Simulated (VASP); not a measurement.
# Ba2HN (P1) in VASP: a series of runs, part 2 of 2

VASP 6.6.1. Earlier steps stand in the parts before.

## (4) Single point, PBE

Contents of INCAR:

```
SYSTEM = Ba2HN
ALGO     = Normal         ! electronic algorithm
EDIFF    = 1E-6           ! SCF threshold, eV
ENCUT    = 520            ! plane-wave cutoff, eV
GGA      = PE             ! functional
ISIF     = 2              ! what is computed and relaxed
ISMEAR   = -5             ! smearing method
LASPH    = .TRUE.         ! aspherical terms in the spheres
LCHARG   = .FALSE.        ! write CHGCAR
LREAL    = .FALSE.        ! projectors in reciprocal space
LWAVE    = .FALSE.        ! write WAVECAR
NBANDS   = 36             ! bands
NELM     = 100            ! most SCF steps
PREC     = Accurate       ! precision mode
SIGMA    = 0.1            ! smearing width, eV
```

Contents of KPOINTS:

```
k-points
0
G
  2 4 2
  0 0 0
```

Contents of POSCAR:

```
Ba2HN
1.0
    6.1774020000      3.5629160000     -0.0174170000
   -2.0669690000      3.5764870000      0.0191580000
    2.0281050000      1.2072610000      6.9778580000
N Ba H
2 4 2
Direct
    0.9428011313      0.4941132409      0.5296097378
    0.4921377970      0.9448996961      0.5871413800
    0.2751102371      0.4977862309      0.7082854088
    0.7317633410      1.0013860512      0.7392490028
    0.2322810959      0.9017973002      0.2747936411
    0.7087918339      0.5983473224      0.3172203976
    0.9560734463     -0.0004788116      0.0955311937
    0.4693604324      0.5378301145      0.0555371149
```

Potentials or basis: VASP PAW PBE potentials, release 64 (N, Ba_sv, H).

Command:

```
cat potpaw_PBE.64/N/POTCAR potpaw_PBE.64/Ba_sv/POTCAR potpaw_PBE.64/H/POTCAR > POTCAR
mpirun -np 1 vasp_std > vasp.out
```

OUTCAR:

```text
SYSTEM = Ba2HN
   EDIFF = 1E-6
   ENCUT = 520
   GGA = PE
   ISIF = 2
   ISMEAR = -5
   LASPH = .TRUE.
   LREAL = .FALSE.
   NELM = 100
   PREC = Accurate

 ion  position               nearest neighbor table
   1  0.943  0.494  0.530-   6 2.66   4 2.69   4 2.76   5 2.85   3 3.05
   2  0.492  0.945  0.587-   4 2.33   3 2.39   6 2.55   3 2.75
   3  0.275  0.498  0.708-   2 2.39   2 2.75   1 3.05   6 3.51   5 3.69   4 3.92   4 3.93   5 4.14
                             4 4.32   4 4.34   5 4.43
   4  0.732  0.001  0.739-   2 2.33   1 2.69   1 2.76   6 3.59   3 3.92   3 3.93   6 4.00   5 4.11
[... 679 lines left out ...]
  Total        2.5891100      3.8112247      3.3026717      1.3653833      0.6127128      0.4568129
  in kB       20.1645670     29.6826697     25.7219453     10.6339101      4.7719443      3.5577609
  external PRESSURE =      25.1897274 kB  Pullay stress =       0.0000000 kB

 VOLUME and BASIS-vectors are now :
 -----------------------------------------------------------------------------
  energy-cutoff  :      520.00
  volume of cell :      205.72
      direct lattice vectors                 reciprocal lattice vectors
     6.177402000  3.562916000 -0.017417000     0.121200364  0.070299510 -0.047389460
    -2.066969000  3.576487000  0.019158000    -0.120954683  0.209706341 -0.001126634
     2.028105000  1.207261000  6.977858000     0.000634607 -0.000400287  0.143195262

 POSITION                                       TOTAL-FORCE (eV/Angst)
 -----------------------------------------------------------------------------------
      5.87685      5.76569      3.68859         0.393288      0.824361     -0.873766
      2.27784      5.84170      4.10652        -1.801133      0.172826     -1.529210
      2.10703      3.61561      4.94706        -0.585036     -1.779786      1.512984
      6.01681      3.50464      5.14566         1.750195      1.328863      1.187728
      0.12822      4.38461      1.93070        -1.276209     -0.057551      0.815172
      3.78508      5.04832      2.21264         1.088232     -0.282214     -0.582742
      4.03382      7.09651      0.66910         0.109324      0.202775     -0.264848
      1.90039      3.66288      0.38966         0.321338     -0.409275     -0.265319
 -----------------------------------------------------------------------------------
    total drift:                               -0.000094     -0.000070      0.000450

  FREE ENERGIE OF THE ION-ELECTRON SYSTEM (eV)
  ---------------------------------------------------
  free  energy   TOTEN  =       -33.3130028613 eV

  energy  without entropy=      -33.3130028613  energy(sigma->0) =      -33.31300286
```

It took 86 s on 1 thread of Intel Xeon Platinum 8488C (Sapphire Rapids), shared host; peak memory 0.33 GiB.

What came out:

* Free energy: -33.3130 eV
* Pressure: 2.5 GPa
* Largest force: 2.498 eV/Å
* Band gap on the k mesh: 0.71 eV (least direct gap 0.87 eV)

Forces in eV/Å, atoms in the order of the input:
```
N    0.393  0.824 -0.874
N   -1.801  0.173 -1.529
Ba  -0.585 -1.780  1.513
Ba   1.750  1.329  1.188
Ba  -1.276 -0.058  0.815
Ba   1.088 -0.282 -0.583
H    0.109  0.203 -0.265
H    0.321 -0.409 -0.265
```

Levels at points of the mesh, in eV from the valence-band top:
```csv
k point,band 23,band 24,band 25,band 26,band 27,band 28,band 29,band 30
"(0.00, 0.00, 0.00)",-1.02,-0.82,-0.28,-0.25,1.16,2.04,2.51,2.77
"(0.50, 0.00, 0.00)",-0.80,-0.54,-0.29,-0.23,1.18,1.88,2.08,2.66
"(0.00, 0.50, 0.00)",-0.55,-0.47,-0.36,-0.26,1.43,1.81,2.27,2.34
"(0.50, 0.50, 0.00)",-0.49,-0.37,-0.27,0.00,1.10,1.58,2.21,2.40
"(0.00, 0.00, 0.50)",-0.85,-0.69,-0.23,-0.11,1.21,1.55,2.47,2.70
"(0.50, 0.00, 0.50)",-0.89,-0.81,-0.29,-0.24,1.29,1.86,2.03,2.67
"(0.00, 0.50, 0.50)",-0.51,-0.34,-0.19,-0.09,0.99,1.69,2.05,2.54
"(0.50, 0.50, 0.50)",-0.64,-0.51,-0.34,-0.16,0.71,1.46,2.28,2.74
```

Caveat: the k points lie up to 0.46 Å⁻¹ apart; semilocal functionals underestimate gaps, and a narrow one can read as zero; spin-orbit coupling is left out, which moves the levels of the heavy elements; forces of over 1 eV/Å act on the atoms, so gaps and moduli don't describe the material at rest. A k mesh can miss the band edges.

## (5) Molecular dynamics, PBE

Contents of INCAR:

```
PREC     = Accurate       # precision mode
ENCUT    = 520            # plane-wave cutoff, eV
EDIFF    = 1E-5           # SCF threshold, eV
ISMEAR   = -5             # smearing method
SIGMA    = 0.1            # smearing width, eV
LREAL    = False          # projectors in reciprocal space
LASPH    = True           # aspherical terms in the spheres
NELM     = 100            # most SCF steps
ALGO     = Normal         # electronic algorithm
ISIF     = 2              # what is computed and relaxed
LWAVE    = False          # write WAVECAR
LCHARG   = True           # write CHGCAR
GGA      = PE             # functional
NBANDS   = 36             # bands
IBRION   = 0              # ionic algorithm
NSW      = 30             # ionic steps
POTIM    = 0.5            # step
TEBEG    = 900.0        
TEEND    = 900.0        
ISYM     = 0            
NELMIN   = 4            
RANDOM_SEED= 917051 0 0   
MDALGO   = 1            
ANDERSEN_PROB= 0.0
```

Contents of KPOINTS:

```
regular mesh
0
Gamma
  2 4 2
```

Contents of POSCAR:

```
Ba2HN
1.0
    6.1774020000      3.5629160000     -0.0174170000
   -2.0669690000      3.5764870000      0.0191580000
    2.0281050000      1.2072610000      6.9778580000
N Ba H
2 4 2
Direct
    0.9625490000      0.5125200000      0.5193340000
    0.4729990000      0.9435640000      0.5985760000
    0.2851600000      0.5152900000      0.7005800000
    0.7302920000      0.9882530000      0.7360910000
    0.2289540000      0.8984600000      0.2827850000
    0.7028430000      0.5960050000      0.3205210000
    0.9713590000      0.0002070000      0.0655300000
    0.5406260000      0.4782370000      0.0110710000
```

Command:

```
cat potpaw_PBE.64/N/POTCAR potpaw_PBE.64/Ba_sv/POTCAR potpaw_PBE.64/H/POTCAR > POTCAR
mpirun -np 1 vasp_std > vasp.out
```

It took 11 min on 1 thread of Intel Xeon Platinum 8488C (Sapphire Rapids), shared host; peak memory 0.43 GiB.

The path:
| step | potential energy change (eV) | largest force (eV/Å) | pressure (GPa) | volume (Å³) | temperature (K) |
| --- | --- | --- | --- | --- | --- |
| 1 | 0.0000 | 5.0138 | 3.48 | 205.72 | 908 |
| 2 | -0.0160 | 4.9513 | 3.42 | 205.72 | 926 |
| 3 | -0.0336 | 4.8816 | 3.34 | 205.72 | 945 |
| 4 | -0.0530 | 4.8018 | 3.27 | 205.72 | 966 |
| 5 | -0.0741 | 4.7155 | 3.19 | 205.72 | 990 |
| 6 | -0.0971 | 4.6226 | 3.11 | 205.72 | 1015 |
| 7 | -0.1219 | 4.5229 | 3.04 | 205.72 | 1043 |
| 8 | -0.1485 | 4.4179 | 2.95 | 205.72 | 1072 |
| 9 | -0.1769 | 4.3072 | 2.88 | 205.72 | 1103 |
| 10 | -0.2071 | 4.1933 | 2.79 | 205.72 | 1137 |
| 11 | -0.2390 | 4.0752 | 2.71 | 205.72 | 1172 |
| 12 | -0.2724 | 3.9548 | 2.62 | 205.72 | 1209 |
| 13 | -0.3073 | 3.8322 | 2.54 | 205.72 | 1248 |
| 14 | -0.3435 | 3.7084 | 2.45 | 205.72 | 1288 |
| 15 | -0.3809 | 3.5840 | 2.37 | 205.72 | 1329 |
| 16 | -0.4192 | 3.4594 | 2.27 | 205.72 | 1371 |
| 17 | -0.4584 | 3.3357 | 2.19 | 205.72 | 1415 |
| 18 | -0.4982 | 3.2132 | 2.09 | 205.72 | 1458 |
| 19 | -0.5383 | 3.0923 | 2.01 | 205.72 | 1503 |
| 20 | -0.5786 | 2.9738 | 1.91 | 205.72 | 1547 |
| 21 | -0.6189 | 2.8580 | 1.83 | 205.72 | 1592 |
| 22 | -0.6589 | 2.7452 | 1.73 | 205.72 | 1636 |
| 23 | -0.6984 | 2.6360 | 1.65 | 205.72 | 1680 |
| 24 | -0.7371 | 2.5305 | 1.55 | 205.72 | 1722 |
| 25 | -0.7748 | 2.4288 | 1.47 | 205.72 | 1764 |
| 26 | -0.8113 | 2.3318 | 1.38 | 205.72 | 1804 |
| 27 | -0.8463 | 2.2388 | 1.30 | 205.72 | 1843 |
| 28 | -0.8796 | 2.1504 | 1.21 | 205.72 | 1880 |
| 29 | -0.9111 | 2.1185 | 1.14 | 205.72 | 1915 |
| 30 | -0.9405 | 2.1430 | 1.06 | 205.72 | 1947 |

Caveat: the k points lie up to 0.46 Å⁻¹ apart; spin-orbit coupling is left out, which moves the levels of the heavy elements.

## (6) Summary

```csv
task,cell,gap on the mesh (eV),pressure (GPa),largest force (eV/Å)
single point,"as given, atomic positions A",0.73,3.4,4.41
single point,"as given, atomic positions B",0.71,3.0,3.41
single point,"as given, atomic positions C",0.71,2.5,2.50
molecular dynamics,"as given, atomic positions D",-,-,-
```

Alike in all rows: level PBE; potentials or basis VASP PAW PBE potentials, release 64 (N, Ba_sv, H); no spin polarisation; k mesh 2 × 4 × 2; cutoff (eV) 520; smearing tetrahedron.

Caveats: all runs use coarse meshes; spin-orbit coupling is left out, which moves the levels of the heavy elements; semilocal functionals underestimate gaps, and a narrow one can read as zero (at least some runs); forces of over 1 eV/Å act on the atoms, so gaps and moduli don't describe the material at rest (at least some runs).

Total energies depend on the potentials used, so only differences within one code and one set of settings carry meaning.
